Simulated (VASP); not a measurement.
# B2W (P6/mmm) in VASP: a series of runs

The runs below take B2W through electric field gradients, with LDA.

All numbers are computed with VASP 6.6.1; they aren't measurements. Logs are shortened: lines on timing, memory, paths and dates and some standing lists are left out, and cuts for length are marked.

### 1 The cell of the first run

Symmetry: P6/mmm, No. 191, hexagonal system. The conventional cell has a = 3.060 Å, b = 3.060 Å, c = 3.090 Å, α = 90.00°, β = 90.00°, γ = 120.00°. B (site symmetry -6m2) has 3 B at 1.77 Å and 6 W at 2.35 Å within 2.4 Å. W (site symmetry 6/mmm) has 12 B at 2.35 Å and 8 W at 3.06 to 3.09 Å within 3.1 Å.

### 2 Electric field gradients, LDA (8.35 Å³/atom)

INCAR

```
ALGO     = Normal         # electronic algorithm
EDIFF    = 1E-8           # SCF threshold, eV
ENCUT    = 1000           # plane-wave cutoff, eV
GGA_COMPAT= F            
ISIF     = 2              # what is computed and relaxed
ISMEAR   = -1             # smearing method
LASPH    = T              # aspherical terms in the spheres
LCHARG   = F              # write CHGCAR
LEFG     = T            
LREAL    = F              # projectors in reciprocal space
LWAVE    = F              # write WAVECAR
NBANDS   = 17             # bands
NELM     = 120            # most SCF steps
PREC     = Accurate       # precision mode
SIGMA    = 0.05           # smearing width, eV
```

KPOINTS

```
k-points
0
Gamma
  14 14 12
```

POSCAR

```
B2W
1.0
    3.0597428387      0.0000000000      0.0000000000
   -1.5298714194      2.6498150274      0.0000000000
    0.0000000000      0.0000000000      3.0901361816
B W
2 1
Direct
    0.3333333333      0.6666666667      0.5000000000
    0.6666666667      0.3333333333      0.5000000000
    0.0000000000      0.0000000000      0.0000000000
```

Potentials or basis: VASP PAW LDA potentials, release 64 (B_h, W_sv).

Run with:

```sh
$ cat potpaw_LDA.64/B_h/POTCAR potpaw_LDA.64/W_sv/POTCAR > POTCAR
$ mpirun -np 1 vasp_std > vasp.out
```

OUTCAR:

```text
EDIFF = 1E-8
   ENCUT = 1000
   ISIF = 2
   ISMEAR = -1
   LASPH = T
   LREAL = F
   NELM = 120
   PREC = Accurate

 ion  position               nearest neighbor table
   1  0.333  0.667  0.500-   3 2.35   3 2.35   3 2.35   3 2.35   3 2.35   3 2.35
   2  0.667  0.333  0.500-   3 2.35   3 2.35   3 2.35   3 2.35   3 2.35   3 2.35
   3  0.000  0.000  0.000-   1 2.35   2 2.35   1 2.35   2 2.35   2 2.35   2 2.35   1 2.35   1 2.35
                             2 2.35   2 2.35   1 2.35   1 2.35

  LATTYP: Found a hexagonal cell.
 ALAT       =     3.0597428387
 C/A-ratio  =     1.0099332998

  Lattice vectors:

 A1 = (   3.0597428387,   0.0000000000,   0.0000000000)
 A2 = (  -1.5298714194,   2.6498150274,   0.0000000000)
 A3 = (   0.0000000000,   0.0000000000,   3.0901361816)

Analysis of symmetry for initial positions (statically):
=====================================================================
 Subroutine PRICEL returns:
 Original cell was already a primitive cell.

 Routine SETGRP: Setting up the symmetry group for a
 hexagonal supercell.

 Subroutine GETGRP returns: Found 24 space group operations
 (whereof 24 operations were pure point group operations)
 out of a pool of 24 trial point group operations.

The static configuration has the point symmetry D_6h.

Analysis of symmetry for dynamics (positions and initial velocities):
=====================================================================
 Subroutine PRICEL returns:
 Original cell was already a primitive cell.

 Routine SETGRP: Setting up the symmetry group for a
 hexagonal supercell.

 Subroutine GETGRP returns: Found 24 space group operations
 (whereof 24 operations were pure point group operations)
 out of a pool of 24 trial point group operations.

The dynamic configuration has the point symmetry D_6h.

 Subroutine INISYM returns: Found 24 space group operations
 (whereof 24 operations are pure point group operations),
 and found     1 'primitive' translations

----------------------------------------------------------------------------------------

                                     Primitive cell

  volume of cell :      25.0541

  direct lattice vectors                    reciprocal lattice vectors
     3.059742839  0.000000000  0.000000000     0.326824852  0.188692416  0.000000000
    -1.529871419  2.649815027  0.000000000     0.000000000  0.377384832  0.000000000
     0.000000000  0.000000000  3.090136182     0.000000000  0.000000000  0.323610333

  length of vectors
     3.059742839  3.059742839  3.090136182     0.377384832  0.377384832  0.323610333

  position of ions in fractional coordinates (direct lattice)
     0.333333333  0.666666667  0.500000000
     0.666666667  0.333333333  0.500000000
     0.000000000  0.000000000  0.000000000

  ion indices of the primitive-cell ions
   primitive index   ion index
                 1           1
                 2           2
                 3           3

----------------------------------------------------------------------------------------

 KPOINTS: k-points

Automatic generation of k-mesh.
 Grid dimensions read from file:
 generate k-points for:   14   14   12

 Generating k-lattice:

  Cartesian coordinates                     Fractional coordinates (reciprocal lattice)
     0.023344632  0.013478030  0.000000000     0.071428571  0.000000000  0.000000000
     0.000000000  0.026956059  0.000000000     0.000000000  0.071428571  0.000000000
     0.000000000  0.000000000  0.026967528     0.000000000  0.000000000  0.083333333

  Length of vectors
     0.026956059  0.026956059  0.026967528

  Shift w.r.t. Gamma in fractional coordinates (k-lattice)
     0.000000000  0.000000000  0.000000000

 Subroutine IBZKPT returns following result:
 ===========================================

 Found    168 irreducible k-points:

 Following reciprocal coordinates:
            Coordinates               Weight
  0.000000  0.000000  0.000000      1.000000
  0.071429  0.000000  0.000000      6.000000
  0.142857 -0.000000  0.000000      6.000000
  0.214286  0.000000  0.000000      6.000000
  0.285714  0.000000  0.000000      6.000000
  0.357143  0.000000  0.000000      6.000000
[... 16 lines left out ...]
  0.285714  0.285714  0.000000      6.000000
  0.357143  0.285714  0.000000      6.000000
 [... further k-points ...]
   k-points           NKPTS =    168   k-points in BZ     NKDIM =    168   number of bands    NBANDS=     17
   number of dos      NEDOS =    301   number of ions     NIONS =      3
   total plane-waves  NPLWV =  32768
   dimension x,y,z NGX =    32 NGY =   32 NGZ =   32
   dimension x,y,z NGXF=    64 NGYF=   64 NGZF=   64
   ions per type =               2   1
   NGX,Y,Z   is equivalent  to a cutoff of  17.39, 17.39, 17.22 a.u.
   NGXF,Y,Z  is equivalent  to a cutoff of  34.77, 34.77, 34.43 a.u.
 SYSTEM =  unknown system
   PREC   = accura    normal or accurate (medium, high low for compatibility)
   ISTART =      0    job   : 0-new  1-cont  2-samecut
   ICHARG =      2    charge: 1-file 2-atom 10-const
   ISPIN  =      1    spin polarized calculation?
   LNONCOLLINEAR =      F non collinear calculations
   LSORBIT =      F    spin-orbit coupling
   LASPH  =      T    aspherical Exc in radial PAW
   ENCUT  = 1000.0 eV  73.50 Ry    8.57 a.u.   7.89  7.89  7.97*2*pi/ulx,y,z
   NELM   =    120;   NELMIN=  2; NELMDL= -5     # of ELM steps
   EDIFF  = 0.1E-07   stopping-criterion for ELM
   LREAL  =      F    real-space projection
   EDIFFG = 0.1E-06   stopping-criterion for IOM
   NSW    =      0    number of steps for IOM
   IBRION =     -1    ionic relax: 0-MD 1-quasi-New 2-CG
   NFREE  =      0    steps in history (QN), initial steepest desc. (CG)
   ISIF   =      2    stress and relaxation
   ISYM   =      2    0-nonsym 1-usesym 2-fastsym
   POTIM  = 0.5000    time-step for ionic-motion
   TEBEG  =    0.0;   TEEND  =   0.0 temperature during run
   PSTRESS=    0.0 pullay stress
   NELECT =      20.0000    total number of electrons
   NUPDOWN=      -1.0000    fix difference up-down
   EMIN   =  10.00;   EMAX   =-10.00  energy-range for DOS
   EFERMI =   0.00;   METHOD = LEGACY
   ISMEAR =    -1;   SIGMA  =   0.05  broadening in eV -4-tet -1-fermi 0-gaus
   EFERMI_NEDOS =   21; number of points for ismear=-14 and -15
   IALGO  =     38    algorithm
   IMIX   =      4    mixing-type and parameters
     AMIX     =   0.40;   BMIX     =  1.00
     AMIX_MAG =   1.60;   BMIX_MAG =  1.00
  volume/ion in A,a.u.               =       8.35        56.36
  Fermi-wavevector in a.u.,A,eV,Ry     =   1.518654  2.869840 31.379246  2.306310
  Thomas-Fermi vector in A             =   2.627745
   LORBIT       =      0    0 simple, 1 ext, 2 COOP (PROOUT), +10 PAW based schemes
   GGA     = CA    functional components
   LHFCALC =     F    Hartree Fock is set to
   AEXX    =    0.0000 exact exchange contribution
   IVDW    =     0    specifies the selected vdW correction
   LEPSILON=     F    determine dielectric tensor
   LRPA    =     F    only Hartree local field effects (RPA)
 non-spin polarized calculation
  energy-cutoff  :     1000.00
  volume of cell :       25.05
 maximum number of plane-waves:      1819
 NGX is ok and might be reduce to    32

 number of electron      20.0000000 magnetization

 Free energy of the ion-electron system (eV)
  ---------------------------------------------------
  ext. energy  EPLUGINS =         0.00000000
  ---------------------------------------------------
  free energy    TOTEN  =       -29.36591396 eV

  energy without entropy =      -29.35416494  energy(sigma->0) =      -29.36003945

 E-fermi :  13.8811     XC(G=0): -14.0773

 val. band max:       13.8790354857   @ k =   0.3571   0.0000   0.1667
 cond. band min:      13.8852963342   @ k =   0.2143   0.2143   0.0833
 fundamental gap:      0.0062608485
 Fermi energy:        13.8810805027

 k-point     1 :       0.0000    0.0000    0.0000
  band No.  band energies     occupation
      1     -60.8416      2.00000
      2     -25.4263      2.00000
      3     -25.1774      2.00000
      4     -25.1774      2.00000
      5      -2.3712      2.00000
      6       7.8461      2.00000
[... 9 lines left out ...]
     16      17.5789      0.00000
     17      21.2613      0.00000

 k-point     2 :       0.0714    0.0000    0.0000
  band No.  band energies     occupation
      1     -60.8400      2.00000
      2     -25.4222      2.00000
      3     -25.2048      2.00000
      4     -25.1838      2.00000
      5      -2.2547      2.00000
      6       7.6027      2.00000
[... 9 lines left out ...]
     16      18.4848      0.00000
     17      20.9220      0.00000

 k-point     3 :       0.1429   -0.0000    0.0000
  band No.  band energies     occupation
      1     -60.8357      2.00000
      2     -25.4109      2.00000
      3     -25.2810      2.00000
      4     -25.2017      2.00000
      5      -1.9145      2.00000
      6       6.9728      2.00000
[... 9 lines left out ...]
     16      19.9891      0.00000
     17      20.2306      0.00000

 k-point     4 :       0.2143    0.0000    0.0000
  band No.  band energies     occupation
      1     -60.8295      2.00000
      2     -25.3944      2.00000
      3     -25.3895      2.00000
      4     -25.2275      2.00000
      5      -1.3767      2.00000
      6       6.1396      2.00000
[... 9 lines left out ...]
     16      20.5540      0.00000
     17      21.6750      0.00000
[... 343 lines left out ...]
      1     -60.8080      2.00000
      2     -25.6360      2.00000
      3     -25.4323      2.00000
      4     -25.3377      2.00000
      5       2.1006      2.00000
      6       3.3378      2.00000
[... 9 lines left out ...]
     16      22.8926      0.00000
     17      25.3359      0.00000

 k-point    23 :       0.2857    0.2857    0.0000
  band No.  band energies     occupation
      1     -60.8076      2.00000
      2     -25.6063      2.00000
      3     -25.4701      2.00000
      4     -25.3368      2.00000
      5       2.1376      2.00000
      6       3.8401      2.00000
[... 9 lines left out ...]
     16      23.9101      0.00000
     17      24.7411      0.00000

 k-point    24 :       0.3571    0.2857    0.0000
  band No.  band energies     occupation
      1     -60.8066      2.00000
      2     -25.5887      2.00000
      3     -25.5083      2.00000
      4     -25.3343      2.00000
      5       2.9632      2.00000
      6       3.2887      2.00000
[... 9 lines left out ...]
     16      23.8171      0.00000
     17      25.0546      0.00000

 [... further k-points ...]
[... 5 lines left out ...]
  --------------------------------------------------------------------------------------
  -------------------------------------------------------------------------------------
  Total        0.3809139      0.3809139      2.9185530     -0.0000000     -0.0000000      0.0000000
  in kB       24.3589933     24.3589933    186.6379935     -0.0000000     -0.0000000      0.0000000
  external PRESSURE =      78.4519933 kB  Pullay stress =       0.0000000 kB

 VOLUME and BASIS-vectors are now :
 -----------------------------------------------------------------------------
  energy-cutoff  :     1000.00
  volume of cell :       25.05
      direct lattice vectors                 reciprocal lattice vectors
     3.059742839  0.000000000  0.000000000     0.326824852  0.188692416  0.000000000
    -1.529871419  2.649815027  0.000000000     0.000000000  0.377384832  0.000000000
     0.000000000  0.000000000  3.090136182     0.000000000  0.000000000  0.323610333

 POSITION                                       TOTAL-FORCE (eV/Angst)
 -----------------------------------------------------------------------------------
     -0.00000      1.76654      1.54507         0.000000     -0.000000     -0.000000
      1.52987      0.88327      1.54507        -0.000000      0.000000      0.000000
      0.00000      0.00000      0.00000         0.000000      0.000000      0.000000
 -----------------------------------------------------------------------------------
    total drift:                                0.000000     -0.000000      0.000000

  FREE ENERGIE OF THE ION-ELECTRON SYSTEM (eV)
  ---------------------------------------------------
  free  energy   TOTEN  =       -29.3659139637 eV

  energy  without entropy=      -29.3541649416  energy(sigma->0) =      -29.36003945

 Electric field gradients (V/A^2)
---------------------------------------------------------------------
 ion       V_xx      V_yy      V_zz      V_xy      V_xz      V_yz
---------------------------------------------------------------------
   1      -0.896    -0.896     1.792     0.000     0.000    -0.000
   2      -0.896    -0.896     1.792     0.000    -0.000     0.000
   3      -7.916    -7.916    15.833    -0.000     0.000     0.000
---------------------------------------------------------------------

 Electric field gradients after diagonalization (V/A^2)
 (convention: |V_zz| > |V_xx| > |V_yy|)
----------------------------------------------------------------------
 ion       V_xx      V_yy      V_zz     asymmetry (V_yy - V_xx)/ V_zz
----------------------------------------------------------------------
   1      -0.896    -0.896     1.792       0.000
   2      -0.896    -0.896     1.792       0.000
   3      -7.916    -7.916    15.833       0.000
----------------------------------------------------------------------

           NMR quadrupolar parameters

 Cq : quadrupolar parameter    Cq=e*Q*V_zz/h
 eta: asymmetry parameters     (V_yy - V_xx)/ V_zz
 Q  : nuclear electric quadrupole moment in mb (millibarn)
----------------------------------------------------------------------
 ion       Cq(MHz)       eta       Q (mb)
----------------------------------------------------------------------
   1       0.004       0.000       1.000
   2       0.004       0.000       1.000
   3       0.038       0.000       1.000
----------------------------------------------------------------------
```

It took 3.7 min on 1 thread of AMD EPYC 7R43 (Zen 3), shared host; peak memory 0.26 GiB.

Results:

```yaml
Free_energy: -29.3659 eV
Pressure: 7.8 GPa
Band_gap_on_the_k_mesh: zero (bands 10 and 11 overlap by 4.50 eV)
Largest_electric_field_gradient_by_atom: B +1.8; W +15.8 V/Å²
```

Stress tensor (GPa, compression positive):
```
 2.44  0.00  0.00
 0.00  2.44  0.00
 0.00  0.00 18.66
```

Levels at points of the mesh, in eV from the Fermi level:
```
           k point  band 6  band 7  band 8  band 9  band 10  band 11  band 12  band 13  band 14  band 15
(0.00, 0.00, 0.00)   -6.03   -6.03   -5.91   -3.61     0.31     0.31     3.18     3.18     3.43     3.43
(0.50, 0.00, 0.00)  -10.99   -6.17   -6.12   -5.34    -0.64     1.31     1.49     2.14     5.72     6.73
(0.00, 0.00, 0.50)  -11.10   -3.55   -3.55   -2.86    -2.86    -2.58    -2.58     0.69     3.31     7.48
(0.50, 0.00, 0.50)   -9.09   -7.87   -7.70   -4.94     1.90     1.94     3.18     4.84     5.14     5.69
```

Electric field gradients, principal values (V/Å²):
| atom | least | middle | greatest (by size) |
| --- | --- | --- | --- |
| 1 B | -0.896 | -0.896 | 1.792 |
| 2 B | -0.896 | -0.896 | 1.792 |
| 3 W | -7.916 | -7.916 | 15.833 |

Caveat: the stress differs along the axes, from 2 to 19 GPa; without QUAD_EFG the Cq values of the log hold for a quadrupole moment of 1 mb, not for the nuclei; spin-orbit coupling is left out, which moves the levels of the heavy elements.

(Continued in part 2 of 2.)
